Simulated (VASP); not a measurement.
# Te2Mo in VASP: a series of runs, part 2 of 2

VASP 6.6.1.

**3. Single point, PBE+D3(BJ)**

This run uses another cell than the first one, of 25.08 Å³/atom.

Input file INCAR:

```
PREC = Accurate ; ENCUT = 500
EDIFF = 1E-6 ; ISMEAR = 0
SIGMA = 0.02 ; LREAL = False
LASPH = True ; NELM = 120
ALGO = Normal ; ISIF = 2
LWAVE = False ; LCHARG = False
GGA = PE ; IVDW = 12
NBANDS = 49 ; GGA_COMPAT = False
```

Input file KPOINTS:

```
Automatic mesh
0
Gamma
  9 9 1
```

Input file POSCAR:

```
Te2Mo
1.0
    3.4958942724      0.0000000000      0.0000000000
   -1.7479471362      3.0275332488      0.0000000000
    0.0000000000      0.0000000000     21.3231855817
Te Mo
6 3
Direct
    0.0000000000      0.0000000000      0.9147661382
    0.3333333333      0.6666666667      0.5935376838
    0.3333333333      0.6666666667      0.2359224992
    0.3333333333      0.6666666667      0.7640775008
    0.3333333333      0.6666666667      0.4064623162
    0.0000000000      0.0000000000      0.0852338618
    0.0000000000      0.0000000000      0.6787776844
    0.0000000000      0.0000000000      0.3212223156
    0.3333333333      0.6666666667      0.0000000000
```

Potentials or basis: VASP PAW PBE potentials, release 64 (Te, Mo_sv).

The run is started by

```sh
$ cat potpaw_PBE.64/Te/POTCAR potpaw_PBE.64/Mo_sv/POTCAR > POTCAR
$ mpirun -np 1 vasp_std > vasp.out
```

OUTCAR:

```text
PREC = Accurate
   ENCUT = 500
   EDIFF = 1E-6
   ISMEAR = 0
   LREAL = False
   LASPH = True
   NELM = 120
   ISIF = 2
   GGA = PE
   IVDW = 12
 IVDW          = 12

 ion  position               nearest neighbor table
   1  0.000  0.000  0.915-   9 2.72   9 2.72   9 2.72   6 3.63
   2  0.333  0.667  0.594-   7 2.72   7 2.72   7 2.72   4 3.64
   3  0.333  0.667  0.236-   8 2.72   8 2.72   8 2.72   5 3.64
   4  0.333  0.667  0.764-   7 2.72   7 2.72   7 2.72   2 3.64
   5  0.333  0.667  0.406-   8 2.72   8 2.72   8 2.72   3 3.64
   6  0.000  0.000  0.085-   9 2.72   9 2.72   9 2.72   1 3.63
   7  0.000  0.000  0.679-   2 2.72   2 2.72   2 2.72   4 2.72   4 2.72   4 2.72
   8  0.000  0.000  0.321-   5 2.72   5 2.72   5 2.72   3 2.72   3 2.72   3 2.72
   9  0.333  0.667  0.000-   1 2.72   6 2.72   1 2.72   6 2.72   1 2.72   6 2.72

  LATTYP: Found a hexagonal cell.
 ALAT       =     3.4958942724
 C/A-ratio  =     6.0994938405

  Lattice vectors:

 A1 = (   3.4958942724,   0.0000000000,   0.0000000000)
 A2 = (  -1.7479471362,   3.0275332488,   0.0000000000)
 A3 = (   0.0000000000,   0.0000000000,  21.3231855817)

Analysis of symmetry for initial positions (statically):
=====================================================================
 Subroutine PRICEL returns:
 Original cell was already a primitive cell.

 Routine SETGRP: Setting up the symmetry group for a
 hexagonal supercell.

 Subroutine GETGRP returns: Found 12 space group operations
 (whereof 12 operations were pure point group operations)
 out of a pool of 24 trial point group operations.

The static configuration has the point symmetry D_3h.

Analysis of symmetry for dynamics (positions and initial velocities):
=====================================================================
 Subroutine PRICEL returns:
 Original cell was already a primitive cell.

 Routine SETGRP: Setting up the symmetry group for a
 hexagonal supercell.

 Subroutine GETGRP returns: Found 12 space group operations
 (whereof 12 operations were pure point group operations)
 out of a pool of 24 trial point group operations.

The dynamic configuration has the point symmetry D_3h.

 Subroutine INISYM returns: Found 12 space group operations
 (whereof 12 operations are pure point group operations),
 and found     1 'primitive' translations

----------------------------------------------------------------------------------------

                                     Primitive cell

  volume of cell :     225.6832

  direct lattice vectors                    reciprocal lattice vectors
     3.495894272  0.000000000  0.000000000     0.286049841  0.165150953  0.000000000
    -1.747947136  3.027533249  0.000000000     0.000000000  0.330301905  0.000000000
     0.000000000  0.000000000 21.323185582     0.000000000  0.000000000  0.046897308

  length of vectors
     3.495894272  3.495894272 21.323185582     0.330301905  0.330301905  0.046897308

  position of ions in fractional coordinates (direct lattice)
     0.000000000  0.000000000  0.914766138
     0.333333333  0.666666667  0.593537684
     0.333333333  0.666666667  0.235922499
     0.333333333  0.666666667  0.764077501
     0.333333333  0.666666667  0.406462316
[... 53 lines left out ...]
  0.444444  0.111111  0.000000      6.000000
  0.222222  0.222222  0.000000      6.000000
  0.333333  0.222222  0.000000     12.000000
  0.333333  0.333333  0.000000      2.000000
   k-points           NKPTS =     12   k-points in BZ     NKDIM =     12   number of bands    NBANDS=     49
   number of dos      NEDOS =    301   number of ions     NIONS =      9
   total plane-waves  NPLWV = 125440
   dimension x,y,z NGX =    28 NGY =   28 NGZ =  160
   dimension x,y,z NGXF=    56 NGYF=   56 NGZF=  320
   ions per type =               6   3
   NGX,Y,Z   is equivalent  to a cutoff of  13.32, 13.32, 12.47 a.u.
   NGXF,Y,Z  is equivalent  to a cutoff of  26.63, 26.63, 24.95 a.u.
 SYSTEM =  unknown system
   PREC   = accura    normal or accurate (medium, high low for compatibility)
   ISTART =      0    job   : 0-new  1-cont  2-samecut
   ICHARG =      2    charge: 1-file 2-atom 10-const
   ISPIN  =      1    spin polarized calculation?
   LNONCOLLINEAR =      F non collinear calculations
   LSORBIT =      F    spin-orbit coupling
   LASPH  =      T    aspherical Exc in radial PAW
   ENCUT  =  500.0 eV  36.75 Ry    6.06 a.u.   6.37  6.37 38.88*2*pi/ulx,y,z
   NELM   =    120;   NELMIN=  2; NELMDL= -5     # of ELM steps
   EDIFF  = 0.1E-05   stopping-criterion for ELM
   LREAL  =      F    real-space projection
   EDIFFG = 0.1E-04   stopping-criterion for IOM
   NSW    =      0    number of steps for IOM
   IBRION =     -1    ionic relax: 0-MD 1-quasi-New 2-CG
   NFREE  =      0    steps in history (QN), initial steepest desc. (CG)
   ISIF   =      2    stress and relaxation
   ISYM   =      2    0-nonsym 1-usesym 2-fastsym
   POTIM  = 0.5000    time-step for ionic-motion
   TEBEG  =    0.0;   TEEND  =   0.0 temperature during run
   PSTRESS=    0.0 pullay stress
   NELECT =      78.0000    total number of electrons
   NUPDOWN=      -1.0000    fix difference up-down
   EMIN   =  10.00;   EMAX   =-10.00  energy-range for DOS
   EFERMI =   0.00;   METHOD = LEGACY
   ISMEAR =     0;   SIGMA  =   0.02  broadening in eV -4-tet -1-fermi 0-gaus
   EFERMI_NEDOS =   21; number of points for ismear=-14 and -15
   IALGO  =     38    algorithm
   IMIX   =      4    mixing-type and parameters
     AMIX     =   0.40;   BMIX     =  1.00
     AMIX_MAG =   1.60;   BMIX_MAG =  1.00
  volume/ion in A,a.u.               =      25.08       169.22
  Fermi-wavevector in a.u.,A,eV,Ry     =   1.148876  2.171061 17.958557  1.319917
  Thomas-Fermi vector in A             =   2.285549
   LORBIT       =      0    0 simple, 1 ext, 2 COOP (PROOUT), +10 PAW based schemes
   GGA     = PE    functional components
   LHFCALC =     F    Hartree Fock is set to
   AEXX    =    0.0000 exact exchange contribution
   IVDW    =    12    specifies the selected vdW correction
   LEPSILON=     F    determine dielectric tensor
   LRPA    =     F    only Hartree local field effects (RPA)
 non-spin polarized calculation
 Gauss-broadening in eV      SIGMA  =   0.02
  energy-cutoff  :      500.00
  volume of cell :      225.68
 maximum number of plane-waves:      5771
 NGX is ok and might be reduce to    28

 number of electron      78.0000002 magnetization

 Free energy of the ion-electron system (eV)
  ---------------------------------------------------
  ext. energy  EPLUGINS =         0.00000000
  ---------------------------------------------------
  free energy    TOTEN  =       -53.85973818 eV

  energy without entropy =      -53.85973818  energy(sigma->0) =      -53.85973818

 E-fermi :   8.2381     XC(G=0): -10.3795

 val. band max:        8.1435876597   @ k =   0.0000   0.0000   0.0000
 cond. band min:       8.8748727660   @ k =   0.2222   0.2222   0.0000
 fundamental gap:      0.7312851062
 Fermi energy:         8.2381480829

 k-point     1 :       0.0000    0.0000    0.0000
  band No.  band energies     occupation
      1     -52.6912      2.00000
      2     -52.6891      2.00000
      3     -52.6891      2.00000
      4     -26.8693      2.00000
      5     -26.8693      2.00000
      6     -26.8681      2.00000
[... 613 lines left out ...]
     48      10.6674      0.00000
     49      11.7502      0.00000

------------------------ aborting loop because EDIFF is reached ----------------------------------------

 Edisp (eV)   -4.82195

 E8    (eV) :    -2.2231

  FORCE on cell =-STRESS in cart. coord.  units (eV):
  Direction    XX          YY          ZZ          XY          YZ          ZX
  --------------------------------------------------------------------------------------
  -------------------------------------------------------------------------------------
  Total      -0.04830    -0.04830     0.08198     0.00000     0.00000    -0.00000
  in kB      -0.34287    -0.34287     0.58199     0.00000     0.00000    -0.00000
  external pressure =       -0.03 kB  Pullay stress =        0.00 kB

 VOLUME and BASIS-vectors are now :
 -----------------------------------------------------------------------------
  energy-cutoff  :      500.00
  volume of cell :      225.68
      direct lattice vectors                 reciprocal lattice vectors
     3.495894272  0.000000000  0.000000000     0.286049841  0.165150953  0.000000000
    -1.747947136  3.027533249  0.000000000     0.000000000  0.330301905  0.000000000
     0.000000000  0.000000000 21.323185582     0.000000000  0.000000000  0.046897308

 POSITION                                       TOTAL-FORCE (eV/Angst)
 -----------------------------------------------------------------------------------
      0.00000      0.00000     19.50573        -0.000000      0.000000     -0.015143
     -0.00000      2.01836     12.65611         0.000000     -0.000000     -0.013708
     -0.00000      2.01836      5.03062         0.000000      0.000000     -0.015576
     -0.00000      2.01836     16.29257        -0.000000      0.000000      0.015576
     -0.00000      2.01836      8.66707         0.000000     -0.000000      0.013708
      0.00000      0.00000      1.81746        -0.000000      0.000000      0.015143
      0.00000      0.00000     14.47370         0.000000     -0.000000     -0.000053
      0.00000      0.00000      6.84948         0.000000     -0.000000      0.000053
     -0.00000      2.01836      0.00000        -0.000000      0.000000      0.000000
 -----------------------------------------------------------------------------------
    total drift:                                0.000001     -0.000000     -0.000000

  FREE ENERGIE OF THE ION-ELECTRON SYSTEM (eV)
  ---------------------------------------------------
  free  energy   TOTEN  =       -58.6816916352 eV

  energy  without entropy=      -58.6816916352  energy(sigma->0) =      -58.68169164
```

It took 6 min on 1 thread of Intel Xeon 8259CL, shared host; peak memory 0.4 GiB.

What came out:

* Free energy: -58.6817 eV
* Pressure: 0.0 GPa
* Largest force: 0.016 eV/Å
* Band gap on the k mesh: 0.73 eV (least direct gap 1.14 eV)
* Dispersion energy per atom: -0.536 eV

Forces in eV/Å, atoms in the order of the input:
```
Te   0.000  0.000 -0.015
Te   0.000  0.000 -0.014
Te   0.000  0.000 -0.016
Te   0.000  0.000  0.016
Te   0.000  0.000  0.014
Te   0.000  0.000  0.015
Mo   0.000  0.000  0.000
Mo   0.000  0.000  0.000
Mo   0.000  0.000  0.000
```

Caveat: spin-orbit coupling is left out, which moves the levels of the heavy elements.

**4. Single point, PBE+D3(BJ)**

This run uses another cell than the first one, of 25.07 Å³/atom.

Input file INCAR:

```
  PREC = Accurate
  ENCUT = 500
  EDIFF = 1E-6
  ISMEAR = 0
  SIGMA = 0.02
  LREAL = False
  LASPH = True
  NELM = 120
  ALGO = Normal
  ISIF = 2
  LWAVE = False
  LCHARG = False
  GGA = PE
  IVDW = 12
  NBANDS = 49
  GGA_COMPAT = False
```

Input file KPOINTS:

```
regular mesh
0
Gamma
  9 9 2
```

Input file POSCAR:

```
Te2Mo
1.0
    3.4961455212      0.0000000000      0.0000000000
   -1.7480727606      3.0277508367      0.0000000000
    0.0000000000      0.0000000000     21.3114065903
Te Mo
6 3
Direct
    0.0000000000      0.0000000000      0.9147287857
    0.3333333333      0.6666666667      0.5934532816
    0.3333333333      0.6666666667      0.2359397700
    0.3333333333      0.6666666667      0.7640602300
    0.3333333333      0.6666666667      0.4065467184
    0.0000000000      0.0000000000      0.0852712143
    0.0000000000      0.0000000000      0.6787239687
    0.0000000000      0.0000000000      0.3212760313
    0.3333333333      0.6666666667      0.0000000000
```

The run is started by

```sh
$ cat potpaw_PBE.64/Te/POTCAR potpaw_PBE.64/Mo_sv/POTCAR > POTCAR
$ mpirun -np 1 vasp_std > vasp.out
```

Run time: 14 min. Hardware: 1 thread of Intel Xeon 8259CL, shared host; peak memory 0.46 GiB.

Results (log left out):

```yaml
Free_energy: -58.6852 eV
Pressure: 0.0 GPa
Largest_force: 0.015 eV/Å
Band_gap_on_the_k_mesh: 0.73 eV (least direct gap 1.10 eV)
Dispersion_energy_per_atom: -0.536 eV
```

Forces in eV/Å, atoms in the order of the input:
```
Te   0.000  0.000 -0.015
Te   0.000  0.000 -0.014
Te   0.000  0.000 -0.015
Te   0.000  0.000  0.015
Te   0.000  0.000  0.014
Te   0.000  0.000  0.015
Mo   0.000  0.000  0.000
Mo   0.000  0.000  0.000
Mo   0.000  0.000  0.000
```

Stress tensor (GPa, compression positive):
```
-0.03  0.00  0.00
 0.00 -0.03  0.00
 0.00  0.00  0.05
```

Levels at points of the mesh, in eV from the valence-band top:
| k point | band 36 | band 37 | band 38 | band 39 | band 40 | band 41 | band 42 | band 43 |
| --- | --- | --- | --- | --- | --- | --- | --- | --- |
| (0.00, 0.00, 0.00) | -1.00 | -0.71 | -0.07 | 0.00 | 2.91 | 2.91 | 2.94 | 2.94 |
| (0.00, 0.00, 0.50) | -1.00 | -0.60 | -0.07 | 0.00 | 2.90 | 2.90 | 2.97 | 2.97 |

Caveat: spin-orbit coupling is left out, which moves the levels of the heavy elements.

**5. Summary**

```tsv
cell	k mesh	smearing	gap on the mesh (eV)	pressure (GPa)	largest force (eV/Å)
a = 3.562, b = 3.562, c = 31.563 Å, angles 90.0, 90.0, 120.0°, 9 atoms, atomic positions A	6 × 6 × 1	gaussian 0.1 eV	1.00	-	0.22
a = 3.496, b = 3.496, c = 21.323 Å, angles 90.0, 90.0, 120.0°, 9 atoms, atomic positions B	9 × 9 × 1	gaussian 0.02 eV	0.73	0.0	0.02
a = 3.496, b = 3.496, c = 21.311 Å, angles 90.0, 90.0, 120.0°, 9 atoms, atomic positions C	9 × 9 × 2	gaussian 0.02 eV	0.73	0.0	0.02
```

Alike in all rows: task single point; level PBE+D3(BJ); potentials or basis VASP PAW PBE potentials, release 64 (Te, Mo_sv); no spin polarisation; cutoff (eV) 500.

Caveats: spin-orbit coupling is left out, which moves the levels of the heavy elements; there is no dipole correction, which matters where the two faces differ (at least some runs).

Absolute energies hang on the potentials; compare differences alone.
